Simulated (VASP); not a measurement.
# B6C (R3m) in VASP: single point with PBE

Aim: the single point of B6C with PBE.

Program: VASP 6.6.1. These are calculated values, not measurements. Logs are shortened: lines on timing, memory, paths and dates and some standing lists are left out, and cuts for length are marked.

### 1 The cell of the first run

The typed cell holds 7 atoms: a = 3.979 Å, b = 3.979 Å, c = 3.979 Å, α = 78.59°, β = 78.59°, γ = 78.59°.

The cell was built from a structure type or drawn by symmetry, and may not be a known phase.

### 2 Single point, PBE

Input file INCAR:

```
ALGO = Normal
EDIFF = 1E-6
ENCUT = 600
GGA = PE
GGA_COMPAT = False
ISIF = 2
ISMEAR = 0
LASPH = True
LCHARG = True
LELF = True
LREAL = False
LVHAR = True
LWAVE = False
NBANDS = 20
NELM = 120
PREC = Accurate
SIGMA = 0.2
```

Input file KPOINTS:

```
k-points
0
Gamma
  4 4 4
```

Input file POSCAR:

```
B6C
1.0
    2.5195793314      1.4546798052      2.7137487522
   -2.5195793314      1.4546798052      2.7137487522
    0.0000000000     -2.9093596105      2.7137487522
B C
6 1
Direct
    0.1834197066      0.5148168096      0.8454181642
    0.8454181642      0.1834197066      0.5148168096
    0.5148168096      0.8454181642      0.1834197066
    0.8454181642      0.5148168096      0.1834197066
    0.5148168096      0.1834197066      0.8454181642
    0.1834197066      0.8454181642      0.5148168096
    0.5142705593      0.5142705593      0.5142705593
```

Potentials or basis: VASP PAW PBE potentials, release 64 (B, C).

Started as:

```sh
$ cat potpaw_PBE.64/B/POTCAR potpaw_PBE.64/C/POTCAR > POTCAR
$ mpirun -np 1 vasp_std > vasp.out
```

OUTCAR:

```text
EDIFF = 1E-6
   ENCUT = 600
   GGA = PE
   ISIF = 2
   ISMEAR = 0
   LASPH = True
   LREAL = False
   NELM = 120
   PREC = Accurate

 ion  position               nearest neighbor table
   1  0.183  0.515  0.845-   6 1.67   7 1.67   5 1.67   4 1.70
   2  0.845  0.183  0.515-   5 1.67   7 1.67   4 1.67   6 1.70
   3  0.515  0.845  0.183-   4 1.67   7 1.67   6 1.67   5 1.70
   4  0.845  0.515  0.183-   3 1.67   7 1.67   2 1.67   1 1.70
   5  0.515  0.183  0.845-   2 1.67   7 1.67   1 1.67   3 1.70
   6  0.183  0.845  0.515-   1 1.67   7 1.67   3 1.67   2 1.70
   7  0.514  0.514  0.514-   2 1.67   6 1.67   4 1.67   3 1.67   5 1.67   1 1.67

  LATTYP: Found a trigonal (rhomboedric) cell.
 ALAT       =     3.9785431546
 COS(alpha) =     0.1978826256

  Lattice vectors:

 A1 = (   2.5195793314,   1.4546798052,   2.7137487522)
 A2 = (  -2.5195793314,   1.4546798052,   2.7137487522)
 A3 = (   0.0000000000,  -2.9093596105,   2.7137487522)

Analysis of symmetry for initial positions (statically):
=====================================================================
 Subroutine PRICEL returns:
 Original cell was already a primitive cell.

 Routine SETGRP: Setting up the symmetry group for a
 trigonal (rhombohedral) supercell.

 Subroutine GETGRP returns: Found  6 space group operations
 (whereof  6 operations were pure point group operations)
 out of a pool of 12 trial point group operations.

The static configuration has the point symmetry C_3v.

Analysis of symmetry for dynamics (positions and initial velocities):
=====================================================================
 Subroutine PRICEL returns:
 Original cell was already a primitive cell.

 Routine SETGRP: Setting up the symmetry group for a
 trigonal (rhombohedral) supercell.

 Subroutine GETGRP returns: Found  6 space group operations
 (whereof  6 operations were pure point group operations)
 out of a pool of 12 trial point group operations.

The dynamic configuration has the point symmetry C_3v.

 Subroutine INISYM returns: Found  6 space group operations
 (whereof  6 operations are pure point group operations),
 and found     1 'primitive' translations

----------------------------------------------------------------------------------------

                                     Primitive cell

  volume of cell :      59.6783

  direct lattice vectors                    reciprocal lattice vectors
     2.519579331  1.454679805  2.713748752     0.198445825  0.114572751  0.122831317
    -2.519579331  1.454679805  2.713748752    -0.198445825  0.114572751  0.122831317
     0.000000000 -2.909359611  2.713748752     0.000000000 -0.229145501  0.122831317

  length of vectors
     3.978543155  3.978543155  3.978543155     0.259990756  0.259990756  0.259990756

  position of ions in fractional coordinates (direct lattice)
     0.183419707  0.514816810  0.845418164
     0.845418164  0.183419707  0.514816810
     0.514816810  0.845418164  0.183419707
     0.845418164  0.514816810  0.183419707
     0.514816810  0.183419707  0.845418164
     0.183419707  0.845418164  0.514816810
     0.514270559  0.514270559  0.514270559

  ion indices of the primitive-cell ions
   primitive index   ion index
                 1           1
                 2           2
                 3           3
                 4           4
                 5           5
                 6           6
                 7           7

----------------------------------------------------------------------------------------

 KPOINTS: k-points

Automatic generation of k-mesh.
 Grid dimensions read from file:
 generate k-points for:    4    4    4

 Generating k-lattice:

  Cartesian coordinates                     Fractional coordinates (reciprocal lattice)
     0.049611456  0.028643188  0.030707829     0.250000000  0.000000000  0.000000000
    -0.049611456  0.028643188  0.030707829     0.000000000  0.250000000  0.000000000
     0.000000000 -0.057286375  0.030707829     0.000000000  0.000000000  0.250000000

  Length of vectors
     0.064997689  0.064997689  0.064997689

  Shift w.r.t. Gamma in fractional coordinates (k-lattice)
     0.000000000  0.000000000  0.000000000

 Subroutine IBZKPT returns following result:
 ===========================================

 Found     13 irreducible k-points:

 Following reciprocal coordinates:
            Coordinates               Weight
  0.000000  0.000000  0.000000      1.000000
  0.250000  0.000000  0.000000      6.000000
  0.500000  0.000000  0.000000      3.000000
  0.250000  0.250000  0.000000      6.000000
  0.500000  0.250000  0.000000     12.000000
 -0.250000  0.250000  0.000000      6.000000
  0.500000  0.500000  0.000000      3.000000
  0.250000  0.250000  0.250000      2.000000
  0.500000  0.250000  0.250000      6.000000
 -0.250000  0.250000  0.250000      6.000000
  0.500000  0.500000  0.250000      6.000000
 -0.250000  0.500000  0.250000      6.000000
  0.500000  0.500000  0.500000      1.000000
   k-points           NKPTS =     13   k-points in BZ     NKDIM =     13   number of bands    NBANDS=     20
   number of dos      NEDOS =    301   number of ions     NIONS =      7
   total plane-waves  NPLWV =  32768
   dimension x,y,z NGX =    32 NGY =   32 NGZ =   32
   dimension x,y,z NGXF=    64 NGYF=   64 NGZF=   64
   ions per type =               6   1
   NGX,Y,Z   is equivalent  to a cutoff of  13.37, 13.37, 13.37 a.u.
   NGXF,Y,Z  is equivalent  to a cutoff of  26.74, 26.74, 26.74 a.u.
 SYSTEM =  unknown system
   PREC   = accura    normal or accurate (medium, high low for compatibility)
   ISTART =      0    job   : 0-new  1-cont  2-samecut
   ICHARG =      2    charge: 1-file 2-atom 10-const
   ISPIN  =      1    spin polarized calculation?
   LNONCOLLINEAR =      F non collinear calculations
   LSORBIT =      F    spin-orbit coupling
   LASPH  =      T    aspherical Exc in radial PAW
   ENCUT  =  600.0 eV  44.10 Ry    6.64 a.u.   7.95  7.95  7.95*2*pi/ulx,y,z
   NELM   =    120;   NELMIN=  2; NELMDL= -5     # of ELM steps
   EDIFF  = 0.1E-05   stopping-criterion for ELM
   LREAL  =      F    real-space projection
   EDIFFG = 0.1E-04   stopping-criterion for IOM
   NSW    =      0    number of steps for IOM
   IBRION =     -1    ionic relax: 0-MD 1-quasi-New 2-CG
   NFREE  =      0    steps in history (QN), initial steepest desc. (CG)
   ISIF   =      2    stress and relaxation
   ISYM   =      2    0-nonsym 1-usesym 2-fastsym
   POTIM  = 0.5000    time-step for ionic-motion
   TEBEG  =    0.0;   TEEND  =   0.0 temperature during run
   PSTRESS=    0.0 pullay stress
   NELECT =      22.0000    total number of electrons
   NUPDOWN=      -1.0000    fix difference up-down
   EMIN   =  10.00;   EMAX   =-10.00  energy-range for DOS
   EFERMI =   0.00;   METHOD = LEGACY
   ISMEAR =     0;   SIGMA  =   0.20  broadening in eV -4-tet -1-fermi 0-gaus
   EFERMI_NEDOS =   21; number of points for ismear=-14 and -15
   IALGO  =     38    algorithm
   IMIX   =      4    mixing-type and parameters
     AMIX     =   0.40;   BMIX     =  1.00
     AMIX_MAG =   1.60;   BMIX_MAG =  1.00
  volume/ion in A,a.u.               =       8.53        57.53
  Fermi-wavevector in a.u.,A,eV,Ry     =   1.173844  2.218243 18.747591  1.377909
  Thomas-Fermi vector in A             =   2.310250
   LORBIT       =      0    0 simple, 1 ext, 2 COOP (PROOUT), +10 PAW based schemes
   GGA     = PE    functional components
   LHFCALC =     F    Hartree Fock is set to
   AEXX    =    0.0000 exact exchange contribution
   IVDW    =     0    specifies the selected vdW correction
   LEPSILON=     F    determine dielectric tensor
   LRPA    =     F    only Hartree local field effects (RPA)
 non-spin polarized calculation
 Gauss-broadening in eV      SIGMA  =   0.20
  energy-cutoff  :      600.00
  volume of cell :       59.68
 maximum number of plane-waves:      2008
   NGX = 15   NGY = 15   NGZ = 15

 number of electron      21.9999999 magnetization

 Free energy of the ion-electron system (eV)
  ---------------------------------------------------
  ext. energy  EPLUGINS =         0.00000000
  ---------------------------------------------------
  free energy    TOTEN  =       -42.95837283 eV

  energy without entropy =      -42.93164560  energy(sigma->0) =      -42.94500922

 E-fermi :   4.5973     XC(G=0): -10.8929

 val. band max:        4.5510186108   @ k =   0.5000   0.2500   0.2500
 cond. band min:       4.6910112114   @ k =   0.2500   0.2500   0.2500
 fundamental gap:      0.1399926006
 Fermi energy:         4.5973283583

 k-point     1 :       0.0000    0.0000    0.0000
  band No.  band energies     occupation
      1     -12.2957      2.00000
      2      -5.9413      2.00000
      3      -5.9413      2.00000
      4      -4.3776      2.00000
      5      -1.2671      2.00000
      6      -1.2671      2.00000
[... 12 lines left out ...]
     19      12.5259      0.00000
     20      14.5962      0.00000

 k-point     2 :       0.2500    0.0000    0.0000
  band No.  band energies     occupation
      1     -12.1023      2.00000
      2      -6.9061      2.00000
      3      -5.8754      2.00000
      4      -3.4627      2.00000
      5      -2.0982      2.00000
      6      -0.7845      2.00000
[... 12 lines left out ...]
     19      14.0179      0.00000
     20      14.7571      0.00000
[... 212 lines left out ...]
      3      -6.7603      2.00000
      4      -3.0948      2.00000
      5      -2.0593      2.00000
      6      -1.8635      2.00000
[... 12 lines left out ...]
     19      12.6569      0.00000
     20      13.0964      0.00000

 k-point    13 :       0.5000    0.5000    0.5000
  band No.  band energies     occupation
      1     -11.4131      2.00000
      2      -6.5021      2.00000
      3      -6.5021      2.00000
      4      -3.3652      2.00000
      5      -3.2704      2.00000
      6      -2.1922      2.00000
[... 12 lines left out ...]
     19      13.9363      0.00000
     20      15.8492      0.00000

------------------------ aborting loop because EDIFF is reached ----------------------------------------

  FORCE on cell =-STRESS in cart. coord.  units (eV):
  Direction    XX          YY          ZZ          XY          YZ          ZX
  --------------------------------------------------------------------------------------
  -------------------------------------------------------------------------------------
  Total       -0.0743141     -0.0743141     -0.2815369      0.0000000      0.0000000      0.0000000
  in kB       -1.9951049     -1.9951049     -7.5583960      0.0000000      0.0000000      0.0000000
  external PRESSURE =      -3.8495353 kB  Pullay stress =       0.0000000 kB

 VOLUME and BASIS-vectors are now :
 -----------------------------------------------------------------------------
  energy-cutoff  :      600.00
  volume of cell :       59.68
      direct lattice vectors                 reciprocal lattice vectors
     2.519579331  1.454679805  2.713748752     0.198445825  0.114572751  0.122831317
    -2.519579331  1.454679805  2.713748752    -0.198445825  0.114572751  0.122831317
     0.000000000 -2.909359611  2.713748752     0.000000000 -0.229145501  0.122831317

 POSITION                                       TOTAL-FORCE (eV/Angst)
 -----------------------------------------------------------------------------------
     -0.83498     -1.44391      4.18909         0.016710     -0.062859     -0.001980
      1.66796     -0.00116      4.18909         0.046083      0.045900     -0.001980
     -0.83298      1.44507      4.18909        -0.062792      0.016958     -0.001980
      0.83298      1.44507      4.18909         0.062792      0.016958     -0.001980
      0.83498     -1.44391      4.18909        -0.016710     -0.062859     -0.001980
     -1.66796     -0.00116      4.18909        -0.046083      0.045900     -0.001980
      0.00000     -0.00000      4.18680        -0.000000     -0.000000      0.011879
 -----------------------------------------------------------------------------------
    total drift:                                0.000000      0.000000     -0.000001

  FREE ENERGIE OF THE ION-ELECTRON SYSTEM (eV)
  ---------------------------------------------------
  free  energy   TOTEN  =       -42.9583728306 eV

  energy  without entropy=      -42.9316456046  energy(sigma->0) =      -42.94500922
```

Run time: 39 s. Hardware: 1 thread of AMD EPYC 7R13, shared host; peak memory 0.14 GiB.

What came out:

```
Free energy            : -42.9584 eV
Pressure               : -0.4 GPa
Largest force          : 0.065 eV/Å
Band gap on the k mesh : zero (bands 11 and 12 overlap by 1.83 eV)
```

Forces on the atoms (eV/Å):
```
B    0.017 -0.063 -0.002
B    0.046  0.046 -0.002
B   -0.063  0.017 -0.002
B    0.063  0.017 -0.002
B   -0.017 -0.063 -0.002
B   -0.046  0.046 -0.002
C    0.000  0.000  0.012
```

Caveat: the k points lie up to 0.41 Å⁻¹ apart, too coarse for converged energies and pressures of a metal.
